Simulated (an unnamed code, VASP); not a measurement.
One calculation of Lu, two programs

```
Lu
1.0
     3.04228    0.00000    0.00000
     0.00000    3.04228    0.00000
     0.00000    0.00000    3.04228
Lu
1
Direct
  0.00000 0.00000 0.00000
```

Alike in both runs: task single point; functional r2SCAN; k mesh 11 × 11 × 11; occupations fermi-dirac, width 0.1 eV; no spin polarisation.

|  | VASP | unnamed code |
| --- | --- | --- |
| version | VASP 6.6.1 | unnamed code |
| potentials or method | VASP PAW PBE potentials, release 64 (Lu) | plane waves (500 eV) with PAW, scalar-relativistic |
| plane-wave cutoff (eV) | 520 | 500 |
| valence electrons in the cell | 25 | 25 |

|  | VASP | unnamed code | unnamed code less VASP |
| --- | --- | --- | --- |
| pressure (GPa) | 4.8 | 4.6 | -0.23 |

VASP's potentials were made for PBE, not for r2SCAN. With one functional, cell and mesh, what is left measures potentials, basis and numerics.

Neither program's run includes spin-orbit coupling.

Cost of the runs:

- unnamed code: 10 s of wall time on 1 thread of an Intel Xeon Platinum 8259CL (Skylake/Cascade Lake), started by `dft run input.yaml --threads 1 --pin off --max-ram 3584MiB --backend cpu --events-out ev --progress --plain --runs-dir out`.

Each run was timed once on a host shared with other jobs, which can slow it. A time includes anything else that the run computed. The unnamed code was a development build.
